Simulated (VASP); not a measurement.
Set up this calculation in VASP 6.6.1, as the native input.

```yaml
Task: relaxation of the atoms
Functional: PBE
Potentials_or_basis: VASP PAW PBE potentials, release 64 (Zn, O)
Cutoff: 520 eV
k_mesh: 2 × 2 × 2, shifted
Occupations: gaussian, width 0.01 eV
Spin: no spin polarisation
Dipole_correction: no
Further_INCAR_settings: LREAL = Auto; ALGO = Normal; EDIFF = 1e-06; IBRION = 2; EDIFFG = -0.025; NSW = 65
```

The structure of Zn25O23 (a cell with a defect) lies in POSCAR:

```
Zn25O23
1.0
   -3.2793907958      5.6800714764      5.2932332175
   -3.2793907959     -5.6800714763      5.2932332175
    6.5587815918     -0.0000000001      5.2932332175
Zn O
25 23
Direct
    0.3335348034      0.6668681368      0.5002014701
    0.6668681368      0.5002014701      0.3335348034
    0.0002014701      0.8335348034      0.6668681368
    0.1668681368      0.5002014701      0.8335348034
    0.5002014701      0.8335348034      0.1668681368
    0.1668681368      0.0002014701      0.3335348034
    0.5002014701      0.3335348034      0.6668681368
    0.8335348034      0.6668681368      0.0002014701
    0.8335348034      0.1668681368      0.5002014701
    0.3335348034      0.1668681368      0.0002014701
    0.6668681368      0.0002014701      0.8335348034
    0.0002014701      0.3335348034      0.1668681368
    0.3335348034      0.5002014701      0.1668681368
    0.6668681368      0.3335348034      0.0002014701
    0.0002014701      0.6668681368      0.3335348034
    0.1668681368      0.3335348034      0.5002014701
    0.5002014701      0.6668681368      0.8335348034
    0.1668681368      0.8335348034      0.0002014701
    0.5002014701      0.1668681368      0.3335348034
    0.8335348034      0.5002014701      0.6668681368
    0.8335348034      0.0002014701      0.1668681368
    0.3335348034      0.0002014701      0.6668681368
    0.6668681368      0.8335348034      0.5002014701
    0.0002014701      0.1668681368      0.8335348034
    0.4599018632      0.7932351966      0.6265685299
    0.7932351966      0.6265685299      0.4599018632
    0.1265685299      0.9599018632      0.7932351966
    0.2932351966      0.6265685299      0.9599018632
    0.6265685299      0.9599018632      0.2932351966
    0.2932351966      0.1265685299      0.4599018632
    0.6265685299      0.4599018632      0.7932351966
    0.9599018632      0.7932351966      0.1265685299
    0.9599018632      0.2932351966      0.6265685299
    0.4599018632      0.2932351966      0.1265685299
    0.7932351966      0.1265685299      0.9599018632
    0.1265685299      0.4599018632      0.2932351966
    0.4599018632      0.6265685299      0.2932351966
    0.7932351966      0.4599018632      0.1265685299
    0.1265685299      0.7932351966      0.4599018632
    0.2932351966      0.4599018632      0.6265685299
    0.6265685299      0.7932351966      0.9599018632
    0.2932351966      0.9599018632      0.1265685299
    0.6265685299      0.2932351966      0.4599018632
    0.9599018632      0.6265685299      0.7932351966
    0.9599018632      0.1265685299      0.2932351966
    0.4599018632      0.1265685299      0.7932351966
    0.7932351966      0.9599018632      0.6265685299
    0.1265685299      0.2932351966      0.9599018632
```

One way to write it, as run:

INCAR

```
PREC     = Accurate       # precision mode
ENCUT    = 520            # plane-wave cutoff, eV
EDIFF    = 1E-6           # SCF threshold, eV
ISMEAR   = 0              # smearing method
SIGMA    = 0.01           # smearing width, eV
LREAL    = Auto         
LASPH    = T              # aspherical terms in the spheres
NELM     = 100            # most SCF steps
ALGO     = Normal         # electronic algorithm
ISIF     = 2              # what is computed and relaxed
LWAVE    = F              # write WAVECAR
LCHARG   = F              # write CHGCAR
GGA      = PE             # functional
IBRION   = 2              # ionic algorithm
NSW      = 65             # ionic steps
EDIFFG   = -0.025         # ionic threshold
LUSENCCL = F
```

KPOINTS

```
Automatic mesh
0
Gamma
  2 2 2
  0.5 0.5 0.5
```

Potentials or basis: VASP PAW PBE potentials, release 64 (Zn, O).

The run is started by

```sh
$ cat potpaw_PBE.64/Zn/POTCAR potpaw_PBE.64/O/POTCAR > POTCAR
$ mpirun -np 1 vasp_std > vasp.out
```

Results of the run:

```yaml
Energy_gained_by_relaxing: 79.6 meV/atom
Ionic_steps: 50
Pressure_after_relaxing: 5.0 GPa
Largest_force_after_relaxing: 0.020 eV/Å
Band_gap_on_the_k_mesh: 0.59 eV
```

Wall time 50 min on 1 × NVIDIA H100 80GB with 1 thread of AMD EPYC 7R13 Processor (Zen 3), with other jobs on the host, peak memory 1.6 GiB.
